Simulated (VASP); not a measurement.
Input of a VASP 6.6.1 run:

INCAR

```
  ALGO = Normal
  EDIFF = 1E-6
  ENCUT = 600
  GGA = CA
  GGA_COMPAT = False
  ISIF = 2
  ISMEAR = 0
  LASPH = True
  LCHARG = False
  LREAL = False
  LWAVE = False
  NBANDS = 28
  NELM = 120
  PREC = Accurate
  SIGMA = 0.02
```

KPOINTS

```
k-points
0
Gamma
  8 8 8
```

The input POSCAR:

```
SrTiO3
1.0
    3.8547969694      0.0000000000      0.0000000000
    0.0000000000      3.8547969694      0.0000000000
    0.0000000000      0.0000000000      3.8547969694
Sr Ti O
1 1 3
Direct
    0.0000000000      0.0000000000      0.0000000000
    0.5000000000      0.5000000000      0.5000000000
    0.5000000000      0.5000000000      0.0000000000
    0.0000000000      0.5000000000      0.5000000000
    0.5000000000      0.0000000000      0.5000000000
```

Potentials or basis: VASP PAW LDA potentials, release 64 (Sr_sv, Ti_sv, O).

Run with:

```sh
$ cat potpaw_LDA.64/Sr_sv/POTCAR potpaw_LDA.64/Ti_sv/POTCAR potpaw_LDA.64/O/POTCAR > POTCAR
$ mpirun -np 1 vasp_std > vasp.out
```

(1) Estimate the band gap on the k mesh.

(2) Predict the pressure.

Answers

(1) 1.82 eV (least direct gap 2.15 eV).

(2) 0.8 GPa.

Cost: the LDA single point behind this (5 atoms in its input) took 46 s (wall time) on one MPI rank of Intel Xeon (Emerald Rapids). The host was shared, so the time is rough.
